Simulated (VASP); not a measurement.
HfMoC2, 8 atoms in the cell. It takes space group R-3m (No. 166, trigonal). The conventional cell has a = 3.172 Å, b = 3.172 Å, c = 15.626 Å, α = 90.00°, β = 90.00°, γ = 120.00°. Hf (site symmetry -3m) has 6 C at 2.28 Å within 3.0 Å. Mo (site symmetry -3m) has 6 C at 2.21 Å within 2.9 Å. C (site symmetry 3m) has 3 Mo at 2.21 Å and 3 Hf at 2.28 Å within 2.9 Å. 

- Program: VASP 6.6.1
- Task: single point
- Functional: PBE
- Potentials or basis: VASP PAW PBE potentials, release 64 (Hf_pv, Mo_sv, C)
- Cutoff: 520 eV
- k mesh: 8 × 4 × 8
- Occupations: gaussian, width 0.2 eV
- Spin: no spin polarisation
- Dipole correction: no
- Further INCAR settings: ALGO = Normal; EDIFF = 1e-06; NBANDS = 42

Potentials or basis: VASP PAW PBE potentials, release 64 (Hf_pv, Mo_sv, C).

Launch:

```sh
$ cat potpaw_PBE.64/Hf_pv/POTCAR potpaw_PBE.64/Mo_sv/POTCAR potpaw_PBE.64/C/POTCAR > POTCAR
$ mpirun -np 1 vasp_std > vasp.out
```

Hardware: 1 thread of Intel(R) Xeon(R) 6975P-C (Granite Rapids) (shared host).

Q: How long does it take, and how much memory?

A: It took 2.4 min on 1 thread of Intel(R) Xeon(R) 6975P-C (Granite Rapids), on a shared host, peak memory 0.37 GiB. Counts: scf iterations 16, k points 78.
